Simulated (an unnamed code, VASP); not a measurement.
## Two plane-wave programs on Co

Contents of INCAR:

```
PREC = Accurate ; ENCUT = 600
EDIFF = 1E-7 ; ISMEAR = -1
SIGMA = 0.05 ; LREAL = F
LASPH = T ; NELM = 200
ALGO = Normal ; ISIF = 3
LWAVE = F ; LCHARG = F
ISPIN = 2 ; MAGMOM = 1.7
LORBIT = 11 ; LMAXMIX = 4
IBRION = 2 ; NSW = 80
EDIFFG = -0.01 ; GGA_COMPAT = F
NELMIN = 4
```

File KPOINTS:

```
Automatic mesh
0
Gamma
  14 14 14
```

POSCAR

```
Co
1.0
    2.2868488050      0.0000000000      0.0000000000
    0.0000000000      2.2868488050      0.0000000000
    0.0000000000      0.0000000000      2.2868488050
Co
1
Direct
    0.0000000000      0.0000000000      0.0000000000
```

Input for the unnamed code:

```yaml
crystal:
  lattice:
    - [2.286848805, 0.0, 0.0]
    - [0.0, 2.286848805, 0.0]
    - [0.0, 0.0, 2.286848805]
  atoms:
    - { symbol: Co, position: [0.0, 0.0, 0.0], spin: 1.7 }
hamiltonian:
  xc: lda
  pseudopotentials:
    kind: paw
    paw:
      Co: "pseudopotentials/Co.paw"
basis:
  ecutwfc: 420
  fft_grid_basis: typed
kpoints:
  mp_grid: { grid: [14, 14, 14], shift: [0, 0, 0] }
magnetization:
  spin_polarized: true
scf:
  occupations: { method: fermi_dirac, width: 0.05 }
relax:
  max_steps: 60
  f_tol: 0.01
  cell: {}
```

Alike in both runs: task relaxation of cell and atoms; functional LDA; k mesh 14 × 14 × 14; occupations fermi-dirac, width 0.05 eV; collinear spin.

|  | VASP | unnamed code |
| --- | --- | --- |
| version | VASP 6.6.1 | unnamed code |
| potentials or method | VASP PAW LDA potentials, release 64 (Co) | plane waves (420 eV) with PAW, scalar-relativistic |
| plane-wave cutoff (eV) | 600 | 420 |
| valence electrons in the cell | 9 | 17 |

VASP gave:

- net moment per atom (μB): 1.48
- size of the moment on the site where the two differ most (μB): 1.47
- relaxed volume (Å³/atom): 11.39
- relaxed length of the cell vector where the two differ most in proportion (Å): 2.250

Estimate the unnamed code's values.

net moment per atom (μB): 1.53; size of the moment on the site where the two differ most (μB): 1.52; relaxed volume (Å³/atom): 11.47; relaxed length of the cell vector where the two differ most in proportion (Å): 2.255.

The unnamed code warns that its potentials were made for another functional, while VASP's fit it. LDA's correlation is that of Perdew and Zunger in VASP and of Perdew and Wang (1992) in the unnamed code. Site moments also hang on the region over which each program counts them. VASP's potentials hold 9 valence electrons a cell and the unnamed code's 17, so a difference there can come from the potentials and not from the codes.

Cost of the runs:

- unnamed code: 8.7 s of wall time on 2 threads of an Arm Neoverse V2.

Each run was timed once on a shared host, so it is rough. The unnamed code's time covers its whole relaxation, of 7 steps. The unnamed code was a development build. These times show the scale of the cost.
